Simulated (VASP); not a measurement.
# ZnGe2N2 (P-3m1) in VASP: single point with PBE

Aim: the single point of ZnGe2N2 with PBE.

Program: VASP 6.6.1. These are calculated values, not measurements. Logs are shortened: lines on timing, memory, paths and dates and some standing lists are left out, and cuts for length are marked.

**1. The cell of the first run**

Symmetry: P-3m1, No. 164, trigonal system. Conventional cell: a = 3.174 Å, b = 3.174 Å, c = 8.025 Å, α = 90.00°, β = 90.00°, γ = 120.00°. Within 2.5 Å of Zn (site symmetry -3m) lie 2 N at 1.92 Å. Within 2.7 Å of Ge (site symmetry 3m) lie 3 N at 2.04 Å. Within 2.5 Å of N (site symmetry 3m) lie 1 Zn at 1.92 Å and 3 Ge at 2.04 Å.

**2. Single point, PBE**

INCAR reads:

```
SYSTEM = ZnGe2N2
PREC     = Accurate       ! precision mode
ENCUT    = 600            ! plane-wave cutoff, eV
EDIFF    = 1E-6           ! SCF threshold, eV
ISMEAR   = 0              ! smearing method
SIGMA    = 0.15           ! smearing width, eV
LREAL    = .False.        ! projectors in reciprocal space
LASPH    = .True.         ! aspherical terms in the spheres
NELM     = 120            ! most SCF steps
ALGO     = Normal         ! electronic algorithm
ISIF     = 2              ! what is computed and relaxed
LWAVE    = .False.        ! write WAVECAR
LCHARG   = .False.        ! write CHGCAR
GGA      = PE             ! functional
NBANDS   = 33             ! bands
GGA_COMPAT= .False.
```

KPOINTS reads:

```
Automatic mesh
0
Gamma
  4 4 2
  0 0 0
```

POSCAR reads:

```
ZnGe2N2
1.0
    3.1740837213      0.0000000000      0.0000000000
   -1.5870418606      2.7488371364      0.0000000000
    0.0000000000      0.0000000000      8.0254304495
Zn Ge N
1 2 2
Direct
    0.0000000000      0.0000000000      0.0000000000
    0.3333333333      0.6666666667      0.3507587531
    0.6666666667      0.3333333333      0.6492412469
    0.0000000000      0.0000000000      0.7604454735
    0.0000000000      0.0000000000      0.2395545265
```

Potentials or basis: VASP PAW PBE potentials, release 64 (Zn, Ge_d, N).

On the command line:

```
$ cat potpaw_PBE.64/Zn/POTCAR potpaw_PBE.64/Ge_d/POTCAR potpaw_PBE.64/N/POTCAR > POTCAR
$ mpirun -np 1 vasp_std > vasp.out
```

OUTCAR:

```text
SYSTEM = ZnGe2N2
   PREC = Accurate
   ENCUT = 600
   EDIFF = 1E-6
   ISMEAR = 0
   LREAL = .False.
   LASPH = .True.
   NELM = 120
   ISIF = 2
   GGA = PE

 ion  position               nearest neighbor table
   1  0.000  0.000  0.000-   4 1.92   5 1.92
   2  0.333  0.667  0.351-   5 2.04   5 2.04   5 2.04
   3  0.667  0.333  0.649-   4 2.04   4 2.04   4 2.04
   4  0.000  0.000  0.760-   1 1.92   3 2.04   3 2.04   3 2.04
   5  0.000  0.000  0.240-   1 1.92   2 2.04   2 2.04   2 2.04

  LATTYP: Found a hexagonal cell.
 ALAT       =     3.1740837213
 C/A-ratio  =     2.5284243121

  Lattice vectors:

 A1 = (   3.1740837213,   0.0000000000,   0.0000000000)
 A2 = (  -1.5870418606,   2.7488371364,   0.0000000000)
 A3 = (   0.0000000000,   0.0000000000,   8.0254304495)

Analysis of symmetry for initial positions (statically):
=====================================================================
 Subroutine PRICEL returns:
 Original cell was already a primitive cell.

 Routine SETGRP: Setting up the symmetry group for a
 hexagonal supercell.

 Subroutine GETGRP returns: Found 12 space group operations
 (whereof 12 operations were pure point group operations)
 out of a pool of 24 trial point group operations.

The static configuration has the point symmetry D_3d.

Analysis of symmetry for dynamics (positions and initial velocities):
=====================================================================
 Subroutine PRICEL returns:
 Original cell was already a primitive cell.

 Routine SETGRP: Setting up the symmetry group for a
 hexagonal supercell.

 Subroutine GETGRP returns: Found 12 space group operations
 (whereof 12 operations were pure point group operations)
 out of a pool of 24 trial point group operations.

The dynamic configuration has the point symmetry D_3d.

 Subroutine INISYM returns: Found 12 space group operations
 (whereof 12 operations are pure point group operations),
 and found     1 'primitive' translations

----------------------------------------------------------------------------------------

                                     Primitive cell

  volume of cell :      70.0222

  direct lattice vectors                    reciprocal lattice vectors
     3.174083721  0.000000000  0.000000000     0.315051551  0.181895098  0.000000000
    -1.587041861  2.748837136  0.000000000     0.000000000  0.363790196  0.000000000
     0.000000000  0.000000000  8.025430449     0.000000000  0.000000000  0.124603908

  length of vectors
     3.174083721  3.174083721  8.025430449     0.363790196  0.363790196  0.124603908

  position of ions in fractional coordinates (direct lattice)
     0.000000000  0.000000000  0.000000000
     0.333333333  0.666666667  0.350758753
     0.666666667  0.333333333  0.649241247
     0.000000000  0.000000000  0.760445473
     0.000000000  0.000000000  0.239554527

  ion indices of the primitive-cell ions
   primitive index   ion index
                 1           1
                 2           2
                 3           3
                 4           4
                 5           5

----------------------------------------------------------------------------------------

 KPOINTS: Automatic mesh

Automatic generation of k-mesh.
 Grid dimensions read from file:
 generate k-points for:    4    4    2

 Generating k-lattice:

  Cartesian coordinates                     Fractional coordinates (reciprocal lattice)
     0.078762888  0.045473774  0.000000000     0.250000000 -0.000000000  0.000000000
     0.000000000  0.090947549  0.000000000     0.000000000  0.250000000  0.000000000
     0.000000000  0.000000000  0.062301954     0.000000000  0.000000000  0.500000000

  Length of vectors
     0.090947549  0.090947549  0.062301954

  Shift w.r.t. Gamma in fractional coordinates (k-lattice)
     0.000000000  0.000000000  0.000000000

 Subroutine IBZKPT returns following result:
 ===========================================

 Found      8 irreducible k-points:

 Following reciprocal coordinates:
            Coordinates               Weight
  0.000000  0.000000  0.000000      1.000000
  0.250000 -0.000000  0.000000      6.000000
  0.500000 -0.000000  0.000000      3.000000
  0.250000  0.250000  0.000000      6.000000
  0.000000  0.000000  0.500000      1.000000
  0.250000 -0.000000  0.500000      6.000000
  0.500000 -0.000000  0.500000      3.000000
  0.250000  0.250000  0.500000      6.000000
   k-points           NKPTS =      8   k-points in BZ     NKDIM =      8   number of bands    NBANDS=     33
   number of dos      NEDOS =    301   number of ions     NIONS =      5
   total plane-waves  NPLWV =  50176
   dimension x,y,z NGX =    28 NGY =   28 NGZ =   64
   dimension x,y,z NGXF=    56 NGYF=   56 NGZF=  128
   ions per type =               1   2   2
   NGX,Y,Z   is equivalent  to a cutoff of  14.67, 14.67, 13.26 a.u.
   NGXF,Y,Z  is equivalent  to a cutoff of  29.33, 29.33, 26.52 a.u.
 SYSTEM =  ZnGe2N2
   PREC   = accura    normal or accurate (medium, high low for compatibility)
   ISTART =      0    job   : 0-new  1-cont  2-samecut
   ICHARG =      2    charge: 1-file 2-atom 10-const
   ISPIN  =      1    spin polarized calculation?
   LNONCOLLINEAR =      F non collinear calculations
   LSORBIT =      F    spin-orbit coupling
   LASPH  =      T    aspherical Exc in radial PAW
   ENCUT  =  600.0 eV  44.10 Ry    6.64 a.u.   6.34  6.34 16.03*2*pi/ulx,y,z
   NELM   =    120;   NELMIN=  2; NELMDL= -5     # of ELM steps
   EDIFF  = 0.1E-05   stopping-criterion for ELM
   LREAL  =      F    real-space projection
   EDIFFG = 0.1E-04   stopping-criterion for IOM
   NSW    =      0    number of steps for IOM
   IBRION =     -1    ionic relax: 0-MD 1-quasi-New 2-CG
   NFREE  =      0    steps in history (QN), initial steepest desc. (CG)
   ISIF   =      2    stress and relaxation
   ISYM   =      2    0-nonsym 1-usesym 2-fastsym
   POTIM  = 0.5000    time-step for ionic-motion
   TEBEG  =    0.0;   TEEND  =   0.0 temperature during run
   PSTRESS=    0.0 pullay stress
   NELECT =      50.0000    total number of electrons
   NUPDOWN=      -1.0000    fix difference up-down
   EMIN   =  10.00;   EMAX   =-10.00  energy-range for DOS
   EFERMI =   0.00;   METHOD = LEGACY
   ISMEAR =     0;   SIGMA  =   0.15  broadening in eV -4-tet -1-fermi 0-gaus
   EFERMI_NEDOS =   21; number of points for ismear=-14 and -15
   IALGO  =     38    algorithm
   IMIX   =      4    mixing-type and parameters
     AMIX     =   0.40;   BMIX     =  1.00
     AMIX_MAG =   1.60;   BMIX_MAG =  1.00
  volume/ion in A,a.u.               =      14.00        94.51
  Fermi-wavevector in a.u.,A,eV,Ry     =   1.463254  2.765148 29.131584  2.141111
  Thomas-Fermi vector in A             =   2.579370
   LORBIT       =      0    0 simple, 1 ext, 2 COOP (PROOUT), +10 PAW based schemes
   GGA     = PE    functional components
   LHFCALC =     F    Hartree Fock is set to
   AEXX    =    0.0000 exact exchange contribution
   IVDW    =     0    specifies the selected vdW correction
   LEPSILON=     F    determine dielectric tensor
   LRPA    =     F    only Hartree local field effects (RPA)
 non-spin polarized calculation
 Gauss-broadening in eV      SIGMA  =   0.15
  energy-cutoff  :      600.00
  volume of cell :       70.02
 maximum number of plane-waves:      2352
 NGX is ok and might be reduce to    28

 number of electron      49.9999995 magnetization

 Free energy of the ion-electron system (eV)
  ---------------------------------------------------
  ext. energy  EPLUGINS =         0.00000000
  ---------------------------------------------------
  free energy    TOTEN  =       -25.59188873 eV

  energy without entropy =      -25.56502788  energy(sigma->0) =      -25.57845830

 E-fermi :   5.7136     XC(G=0): -11.0946

 val. band max:        5.5792292688   @ k =   0.5000  -0.0000   0.5000
 cond. band min:       5.7292837323   @ k =   0.2500  -0.0000   0.0000
 fundamental gap:      0.1500544635
 Fermi energy:         5.7136061424

 k-point     1 :       0.0000    0.0000    0.0000
  band No.  band energies     occupation
      1     -19.3837      2.00000
      2     -19.3837      2.00000
      3     -19.3764      2.00000
      4     -19.3764      2.00000
      5     -19.3341      2.00000
      6     -19.3240      2.00000
[... 25 lines left out ...]
     32      12.5718      0.00000
     33      15.1950      0.00000

 k-point     2 :       0.2500   -0.0000    0.0000
  band No.  band energies     occupation
      1     -19.4093      2.00000
      2     -19.3985      2.00000
      3     -19.3584      2.00000
      4     -19.3433      2.00000
      5     -19.3249      2.00000
      6     -19.3166      2.00000
[... 25 lines left out ...]
     32      12.8426      0.00000
     33      13.6854      0.00000

 k-point     3 :       0.5000   -0.0000    0.0000
  band No.  band energies     occupation
      1     -19.4372      2.00000
      2     -19.4208      2.00000
      3     -19.3448      2.00000
      4     -19.3425      2.00000
      5     -19.3252      2.00000
      6     -19.3119      2.00000
[... 25 lines left out ...]
     32      13.6192      0.00000
     33      14.2907      0.00000

 k-point     4 :       0.2500    0.2500    0.0000
  band No.  band energies     occupation
      1     -19.4163      2.00000
      2     -19.4027      2.00000
      3     -19.3471      2.00000
      4     -19.3457      2.00000
      5     -19.3297      2.00000
      6     -19.3214      2.00000
[... 25 lines left out ...]
     32      11.8906      0.00000
     33      12.4958      0.00000

 k-point     5 :       0.0000    0.0000    0.5000
  band No.  band energies     occupation
      1     -19.3836      2.00000
      2     -19.3836      2.00000
      3     -19.3764      2.00000
      4     -19.3764      2.00000
      5     -19.3341      2.00000
      6     -19.3239      2.00000
[... 25 lines left out ...]
     32      12.6144      0.00000
     33      14.6113      0.00000

 k-point     6 :       0.2500   -0.0000    0.5000
  band No.  band energies     occupation
      1     -19.4093      2.00000
      2     -19.3985      2.00000
      3     -19.3584      2.00000
      4     -19.3433      2.00000
      5     -19.3248      2.00000
      6     -19.3166      2.00000
[... 25 lines left out ...]
     32      12.7166      0.00000
     33      13.4976      0.00000

 k-point     7 :       0.5000   -0.0000    0.5000
  band No.  band energies     occupation
      1     -19.4370      2.00000
      2     -19.4211      2.00000
      3     -19.3447      2.00000
      4     -19.3425      2.00000
      5     -19.3253      2.00000
      6     -19.3119      2.00000
[... 25 lines left out ...]
     32      13.0125      0.00000
     33      13.4869      0.00000

 k-point     8 :       0.2500    0.2500    0.5000
  band No.  band energies     occupation
      1     -19.4160      2.00000
      2     -19.4030      2.00000
      3     -19.3471      2.00000
      4     -19.3457      2.00000
      5     -19.3297      2.00000
      6     -19.3214      2.00000
[... 25 lines left out ...]
     32      12.3027      0.00000
     33      12.7499      0.00000

------------------------ aborting loop because EDIFF is reached ----------------------------------------

  FORCE on cell =-STRESS in cart. coord.  units (eV):
  Direction    XX          YY          ZZ          XY          YZ          ZX
  --------------------------------------------------------------------------------------
  -------------------------------------------------------------------------------------
  Total       -0.3372918     -0.3372918      0.5202295     -0.0000000      0.0000000     -0.0000000
  in kB       -7.7175710     -7.7175710     11.9033681     -0.0000000      0.0000000     -0.0000000
  external PRESSURE =      -1.1772580 kB  Pullay stress =       0.0000000 kB

 VOLUME and BASIS-vectors are now :
 -----------------------------------------------------------------------------
  energy-cutoff  :      600.00
  volume of cell :       70.02
      direct lattice vectors                 reciprocal lattice vectors
     3.174083721  0.000000000  0.000000000     0.315051551  0.181895098  0.000000000
    -1.587041861  2.748837136  0.000000000     0.000000000  0.363790196  0.000000000
     0.000000000  0.000000000  8.025430449     0.000000000  0.000000000  0.124603908

 POSITION                                       TOTAL-FORCE (eV/Angst)
 -----------------------------------------------------------------------------------
      0.00000      0.00000      0.00000        -0.000000      0.000000      0.000000
     -0.00000      1.83256      2.81499        -0.000000     -0.000000      0.009279
      1.58704      0.91628      5.21044         0.000000      0.000000     -0.009279
      0.00000      0.00000      6.10290        -0.000000     -0.000000     -0.122539
      0.00000      0.00000      1.92253        -0.000000      0.000000      0.122539
 -----------------------------------------------------------------------------------
    total drift:                               -0.000000      0.000000      0.000000

  FREE ENERGIE OF THE ION-ELECTRON SYSTEM (eV)
  ---------------------------------------------------
  free  energy   TOTEN  =       -25.5918887266 eV

  energy  without entropy=      -25.5650278806  energy(sigma->0) =      -25.57845830
```

It took 34 s on 1 thread of Intel Xeon 8481C, shared host; peak memory 0.21 GiB.

What came out:

```
Free energy            : -25.5919 eV
Pressure               : -0.1 GPa
Largest force          : 0.123 eV/Å
Band gap on the k mesh : zero (bands 25 and 26 overlap by 0.15 eV)
```

Forces in eV/Å, atoms in the order of the input:
```
Zn   0.000  0.000  0.000
Ge   0.000  0.000  0.009
Ge   0.000  0.000 -0.009
N    0.000  0.000 -0.123
N    0.000  0.000  0.123
```

Caveat: the k points lie up to 0.57 Å⁻¹ apart.

The gap in the log of VASP goes by the Fermi energy; the results here count the filled bands.